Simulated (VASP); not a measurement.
# CdSe (F-43m) in VASP: notebook

Runs on CdSe. Level: PBE. Tasks: single point, relaxation of cell and atoms.

Program: VASP 6.6.1. These are calculated values, not measurements. Logs are shortened: lines on timing, memory, paths and dates and some standing lists are left out, and cuts for length are marked.

## 1. The cell of the first run

Symmetry: F-43m, No. 216, cubic system. Conventional cell: a = 6.198 Å, b = 6.198 Å, c = 6.198 Å, α = 90.00°, β = 90.00°, γ = 90.00°. Within 3.5 Å of Cd (site symmetry -43m) lie 4 Se at 2.68 Å. Within 3.5 Å of Se (site symmetry -43m) lie 4 Cd at 2.68 Å.

## 2. Single point, PBE

INCAR reads:

```
ALGO = Normal ; EDIFF = 1E-6
ENCUT = 500 ; GGA = PE
GGA_COMPAT = F ; ISIF = 2
ISMEAR = 0 ; LASPH = T
LCHARG = F ; LREAL = F
LWAVE = F ; NBANDS = 16
NELM = 120 ; PREC = Accurate
SIGMA = 0.01
```

KPOINTS reads:

```
k-points
0
Gamma
  5 5 5
```

POSCAR reads:

```
CdSe
1.0
    0.0000000000      3.0991457227      3.0991457227
    3.0991457227      0.0000000000      3.0991457227
    3.0991457227      3.0991457227      0.0000000000
Cd Se
1 1
Direct
    0.0000000000      0.0000000000      0.0000000000
    0.7500000000      0.7500000000      0.7500000000
```

Potentials or basis: VASP PAW PBE potentials, release 64 (Cd, Se).

On the command line:

```
> cat potpaw_PBE.64/Cd/POTCAR potpaw_PBE.64/Se/POTCAR > POTCAR
> mpirun -np 1 vasp_std > vasp.out
```

OUTCAR:

```text
EDIFF = 1E-6
   ENCUT = 500
   GGA = PE
   ISIF = 2
   ISMEAR = 0
   LASPH = T
   LREAL = F
   NELM = 120
   PREC = Accurate

 ion  position               nearest neighbor table
   1  0.000  0.000  0.000-   2 2.68   2 2.68   2 2.68   2 2.68
   2  0.750  0.750  0.750-   1 2.68   1 2.68   1 2.68   1 2.68

  LATTYP: Found a face centered cubic cell.
 ALAT       =     6.1982914454

  Lattice vectors:

 A1 = (   0.0000000000,   3.0991457227,   3.0991457227)
 A2 = (   3.0991457227,   0.0000000000,   3.0991457227)
 A3 = (   3.0991457227,   3.0991457227,   0.0000000000)

Analysis of symmetry for initial positions (statically):
=====================================================================
 Subroutine PRICEL returns:
 Original cell was already a primitive cell.

 Routine SETGRP: Setting up the symmetry group for a
 face centered cubic supercell.

 Subroutine GETGRP returns: Found 24 space group operations
 (whereof 24 operations were pure point group operations)
 out of a pool of 48 trial point group operations.

The static configuration has the point symmetry T_d .

Analysis of symmetry for dynamics (positions and initial velocities):
=====================================================================
 Subroutine PRICEL returns:
 Original cell was already a primitive cell.

 Routine SETGRP: Setting up the symmetry group for a
 face centered cubic supercell.

 Subroutine GETGRP returns: Found 24 space group operations
 (whereof 24 operations were pure point group operations)
 out of a pool of 48 trial point group operations.

The dynamic configuration has the point symmetry T_d .

 Subroutine INISYM returns: Found 24 space group operations
 (whereof 24 operations are pure point group operations),
 and found     1 'primitive' translations

----------------------------------------------------------------------------------------

                                     Primitive cell

  volume of cell :      59.5328

  direct lattice vectors                    reciprocal lattice vectors
     0.000000000  3.099145723  3.099145723    -0.161334782  0.161334782  0.161334782
     3.099145723  0.000000000  3.099145723     0.161334782 -0.161334782  0.161334782
     3.099145723  3.099145723  0.000000000     0.161334782  0.161334782 -0.161334782

  length of vectors
     4.382853913  4.382853913  4.382853913     0.279440040  0.279440040  0.279440040

  position of ions in fractional coordinates (direct lattice)
     0.000000000  0.000000000  0.000000000
     0.750000000  0.750000000  0.750000000

  ion indices of the primitive-cell ions
   primitive index   ion index
                 1           1
                 2           2

----------------------------------------------------------------------------------------

 KPOINTS: k-points

Automatic generation of k-mesh.
 Grid dimensions read from file:
 generate k-points for:    5    5    5

 Generating k-lattice:

  Cartesian coordinates                     Fractional coordinates (reciprocal lattice)
    -0.032266956  0.032266956  0.032266956     0.200000000  0.000000000  0.000000000
     0.032266956 -0.032266956  0.032266956     0.000000000  0.200000000  0.000000000
     0.032266956  0.032266956 -0.032266956     0.000000000  0.000000000  0.200000000

  Length of vectors
     0.055888008  0.055888008  0.055888008

  Shift w.r.t. Gamma in fractional coordinates (k-lattice)
     0.000000000  0.000000000  0.000000000

 Subroutine IBZKPT returns following result:
 ===========================================

 Found     10 irreducible k-points:

 Following reciprocal coordinates:
            Coordinates               Weight
  0.000000  0.000000  0.000000      1.000000
  0.200000  0.000000  0.000000      8.000000
  0.400000  0.000000  0.000000      8.000000
  0.200000  0.200000  0.000000      6.000000
  0.400000  0.200000  0.000000     24.000000
 -0.400000  0.200000  0.000000     24.000000
 -0.200000  0.200000  0.000000     12.000000
  0.400000  0.400000  0.000000      6.000000
 -0.400000  0.400000  0.000000     12.000000
 -0.400000  0.400000  0.200000     24.000000
   k-points           NKPTS =     10   k-points in BZ     NKDIM =     10   number of bands    NBANDS=     16
   number of dos      NEDOS =    301   number of ions     NIONS =      2
   total plane-waves  NPLWV =  32768
   dimension x,y,z NGX =    32 NGY =   32 NGZ =   32
   dimension x,y,z NGXF=    64 NGYF=   64 NGZF=   64
   ions per type =               1   1
   NGX,Y,Z   is equivalent  to a cutoff of  12.14, 12.14, 12.14 a.u.
   NGXF,Y,Z  is equivalent  to a cutoff of  24.28, 24.28, 24.28 a.u.
 SYSTEM =  unknown system
   PREC   = accura    normal or accurate (medium, high low for compatibility)
   ISTART =      0    job   : 0-new  1-cont  2-samecut
   ICHARG =      2    charge: 1-file 2-atom 10-const
   ISPIN  =      1    spin polarized calculation?
   LNONCOLLINEAR =      F non collinear calculations
   LSORBIT =      F    spin-orbit coupling
   LASPH  =      T    aspherical Exc in radial PAW
   ENCUT  =  500.0 eV  36.75 Ry    6.06 a.u.   7.99  7.99  7.99*2*pi/ulx,y,z
   NELM   =    120;   NELMIN=  2; NELMDL= -5     # of ELM steps
   EDIFF  = 0.1E-05   stopping-criterion for ELM
   LREAL  =      F    real-space projection
   EDIFFG = 0.1E-04   stopping-criterion for IOM
   NSW    =      0    number of steps for IOM
   IBRION =     -1    ionic relax: 0-MD 1-quasi-New 2-CG
   NFREE  =      0    steps in history (QN), initial steepest desc. (CG)
   ISIF   =      2    stress and relaxation
   ISYM   =      2    0-nonsym 1-usesym 2-fastsym
   POTIM  = 0.5000    time-step for ionic-motion
   TEBEG  =    0.0;   TEEND  =   0.0 temperature during run
   PSTRESS=    0.0 pullay stress
   NELECT =      18.0000    total number of electrons
   NUPDOWN=      -1.0000    fix difference up-down
   EMIN   =  10.00;   EMAX   =-10.00  energy-range for DOS
   EFERMI =   0.00;   METHOD = LEGACY
   ISMEAR =     0;   SIGMA  =   0.01  broadening in eV -4-tet -1-fermi 0-gaus
   EFERMI_NEDOS =   21; number of points for ismear=-14 and -15
   IALGO  =     38    algorithm
   IMIX   =      4    mixing-type and parameters
     AMIX     =   0.40;   BMIX     =  1.00
     AMIX_MAG =   1.60;   BMIX_MAG =  1.00
  volume/ion in A,a.u.               =      29.77       200.87
  Fermi-wavevector in a.u.,A,eV,Ry     =   1.098787  2.076407 16.426773  1.207334
  Thomas-Fermi vector in A             =   2.235171
   LORBIT       =      0    0 simple, 1 ext, 2 COOP (PROOUT), +10 PAW based schemes
   GGA     = PE    functional components
   LHFCALC =     F    Hartree Fock is set to
   AEXX    =    0.0000 exact exchange contribution
   IVDW    =     0    specifies the selected vdW correction
   LEPSILON=     F    determine dielectric tensor
   LRPA    =     F    only Hartree local field effects (RPA)
 non-spin polarized calculation
 Gauss-broadening in eV      SIGMA  =   0.01
  energy-cutoff  :      500.00
  volume of cell :       59.53
 maximum number of plane-waves:      1524
   NGX = 15   NGY = 15   NGZ = 15

 number of electron      18.0000007 magnetization

 Free energy of the ion-electron system (eV)
  ---------------------------------------------------
  ext. energy  EPLUGINS =         0.00000000
  ---------------------------------------------------
  free energy    TOTEN  =        -5.48674066 eV

  energy without entropy =       -5.48674066  energy(sigma->0) =       -5.48674066

 E-fermi :   0.6213     XC(G=0):  -8.6265

 val. band max:        0.5174303068   @ k =   0.0000   0.0000   0.0000
 cond. band min:       1.0029576217   @ k =   0.0000   0.0000   0.0000
 fundamental gap:      0.4855273149
 Fermi energy:         0.6212607392

 k-point     1 :       0.0000    0.0000    0.0000
  band No.  band energies     occupation
      1     -11.7724      2.00000
      2      -7.2529      2.00000
      3      -7.2529      2.00000
      4      -7.2529      2.00000
      5      -6.9371      2.00000
      6      -6.9371      2.00000
[... 8 lines left out ...]
     15      11.4807      0.00000
     16      11.4807      0.00000

 k-point     2 :       0.2000    0.0000    0.0000
  band No.  band energies     occupation
      1     -11.6612      2.00000
      2      -7.2196      2.00000
      3      -7.2196      2.00000
      4      -7.1331      2.00000
      5      -6.9371      2.00000
      6      -6.9371      2.00000
[... 8 lines left out ...]
     15      10.4887      0.00000
     16      10.7821      0.00000

 k-point     3 :       0.4000    0.0000    0.0000
  band No.  band energies     occupation
      1     -11.4788      2.00000
      2      -7.1779      2.00000
      3      -7.1779      2.00000
      4      -6.9221      2.00000
      5      -6.9221      2.00000
      6      -6.7802      2.00000
[... 8 lines left out ...]
     15      11.6041      0.00000
     16      11.6041      0.00000

 k-point     4 :       0.2000    0.2000    0.0000
  band No.  band energies     occupation
      1     -11.6247      2.00000
      2      -7.1831      2.00000
      3      -7.1831      2.00000
      4      -7.1491      2.00000
      5      -6.9521      2.00000
      6      -6.9201      2.00000
[... 8 lines left out ...]
     15      11.8216      0.00000
     16      12.5330      0.00000

 k-point     5 :       0.4000    0.2000    0.0000
  band No.  band energies     occupation
      1     -11.4670      2.00000
      2      -7.1529      2.00000
      3      -7.1299      2.00000
      4      -7.0003      2.00000
      5      -6.9083      2.00000
      6      -6.8120      2.00000
[... 8 lines left out ...]
     15      12.4264      0.00000
     16      12.5781      0.00000

 k-point     6 :      -0.4000    0.2000    0.0000
  band No.  band energies     occupation
      1     -11.4067      2.00000
      2      -7.1473      2.00000
      3      -7.1293      2.00000
      4      -6.9457      2.00000
      5      -6.9253      2.00000
      6      -6.6258      2.00000
[... 8 lines left out ...]
     15      11.3526      0.00000
     16      12.5015      0.00000

 k-point     7 :      -0.2000    0.2000    0.0000
  band No.  band energies     occupation
      1     -11.5268      2.00000
      2      -7.1798      2.00000
      3      -7.1670      2.00000
      4      -6.9770      2.00000
      5      -6.9487      2.00000
      6      -6.8808      2.00000
[... 8 lines left out ...]
     15      11.5775      0.00000
     16      12.6691      0.00000

 k-point     8 :       0.4000    0.4000    0.0000
  band No.  band energies     occupation
      1     -11.3855      2.00000
      2      -7.0749      2.00000
      3      -7.0564      2.00000
      4      -7.0564      2.00000
      5      -6.8924      2.00000
      6      -6.7203      2.00000
[... 8 lines left out ...]
     15      12.6191      0.00000
     16      14.1061      0.00000

 k-point     9 :      -0.4000    0.4000    0.0000
  band No.  band energies     occupation
      1     -11.3492      2.00000
      2      -7.1029      2.00000
      3      -7.0552      2.00000
      4      -7.0070      2.00000
      5      -6.9044      2.00000
      6      -6.5650      2.00000
[... 8 lines left out ...]
     15      12.2832      0.00000
     16      13.8652      0.00000

 k-point    10 :      -0.4000    0.4000    0.2000
  band No.  band energies     occupation
      1     -11.3716      2.00000
      2      -7.1079      2.00000
      3      -7.0990      2.00000
      4      -6.9784      2.00000
      5      -6.9198      2.00000
      6      -6.5911      2.00000
[... 8 lines left out ...]
     15      12.0550      0.00000
     16      13.9224      0.00000

------------------------ aborting loop because EDIFF is reached ----------------------------------------

  FORCE on cell =-STRESS in cart. coord.  units (eV):
  Direction    XX          YY          ZZ          XY          YZ          ZX
  --------------------------------------------------------------------------------------
  -------------------------------------------------------------------------------------
  Total        0.0859739      0.0859739      0.0859739     -0.0000000     -0.0000000      0.0000000
  in kB        2.3137768      2.3137768      2.3137768     -0.0000000     -0.0000000      0.0000000
  external PRESSURE =       2.3137768 kB  Pullay stress =       0.0000000 kB

 VOLUME and BASIS-vectors are now :
 -----------------------------------------------------------------------------
  energy-cutoff  :      500.00
  volume of cell :       59.53
      direct lattice vectors                 reciprocal lattice vectors
     0.000000000  3.099145723  3.099145723    -0.161334782  0.161334782  0.161334782
     3.099145723  0.000000000  3.099145723     0.161334782 -0.161334782  0.161334782
     3.099145723  3.099145723  0.000000000     0.161334782  0.161334782 -0.161334782

 POSITION                                       TOTAL-FORCE (eV/Angst)
 -----------------------------------------------------------------------------------
      0.00000      0.00000      0.00000         0.000000      0.000000      0.000000
      4.64872      4.64872      4.64872        -0.000000     -0.000000     -0.000000
 -----------------------------------------------------------------------------------
    total drift:                               -0.000000     -0.000000     -0.000000

  FREE ENERGIE OF THE ION-ELECTRON SYSTEM (eV)
  ---------------------------------------------------
  free  energy   TOTEN  =        -5.4867406631 eV

  energy  without entropy=       -5.4867406631  energy(sigma->0) =       -5.48674066
```

Run time: 18 s. Hardware: 1 thread of Intel Xeon 8259CL, shared host; peak memory 0.17 GiB.

Results:

| Property | Result |
| --- | --- |
| Free energy | -5.4867 eV |
| Pressure | 0.2 GPa |
| Band gap on the k mesh | 0.49 eV |

Caveat: semilocal functionals underestimate gaps, and a narrow one can read as zero.

## 3. Relaxation of cell and atoms, PBE

This run uses another cell than the first one, of 28.94 Å³/atom.

INCAR reads:

```
SYSTEM = CdSe
  ALGO = Normal
  EDIFF = 1E-7
  EDIFFG = -0.02
  ENCUT = 500
  GGA = PE
  GGA_COMPAT = .False.
  IBRION = 2
  ISIF = 3
  ISMEAR = 0
  LASPH = .True.
  LCHARG = .False.
  LREAL = .False.
  LWAVE = .False.
  NELM = 120
  NELMIN = 4
  NSW = 50
  PREC = Accurate
  SIGMA = 0.01
```

KPOINTS reads:

```
k-points
0
Gamma
  5 5 5
  0 0 0
```

POSCAR reads:

```
CdSe
1.0
    0.0000000000      3.0702700000      3.0702700000
    3.0702700000      0.0000000000      3.0702700000
    3.0702700000      3.0702700000      0.0000000000
Cd Se
1 1
Direct
    0.0000000000      0.0000000000      0.0000000000
    0.7500000000      0.7500000000      0.7500000000
```

Potentials or basis: VASP PAW PBE potentials, release 64 (Cd, Se).

On the command line:

```
> cat potpaw_PBE.64/Cd/POTCAR potpaw_PBE.64/Se/POTCAR > POTCAR
> mpirun -np 1 vasp_std > vasp.out
```

It took 45 s on 1 thread of Intel Xeon 8259CL, shared host; peak memory 0.18 GiB.

It converged, with:

```yaml
Free_energy: -5.4868 eV
Relaxed_volume: 29.91 Å³/atom
Relaxed_cell: a = 4.390 Å, b = 4.390 Å, c = 4.390 Å, α = 60.00°, β = 60.00°, γ = 60.00°
Space_group_after_relaxing_to_0.1_Å: F-43m (No. 216)
Energy_gained_by_relaxing: 4.7 meV/atom
Ionic_steps: 3
Pressure_after_relaxing: 0.0 GPa
Band_gap_on_the_k_mesh: 0.48 eV
```

Step by step:
```tsv
step	energy change (eV)	largest force (eV/Å)	pressure (GPa)	volume (Å³)
1	0.0000	0.0000	1.61	57.88
2	-0.0088	0.0000	-0.39	60.35
3	-0.0094	0.0000	0.00	59.82
```

Final structure:
```
CELL_PARAMETERS angstrom
0.00000 3.10415 3.10415
3.10415 0.00000 3.10415
3.10415 3.10415 0.00000
ATOMIC_POSITIONS crystal
Cd 0.00000 0.00000 0.00000
Se 0.75000 0.75000 0.75000
```

Levels at points of the mesh, in eV from the valence-band top:
```
           k point  band 7  band 8  band 9  band 10  band 11  band 12
(0.00, 0.00, 0.00)    0.00    0.00    0.00     0.48     5.92     5.92
```

Caveat: semilocal functionals underestimate gaps, and a narrow one can read as zero.
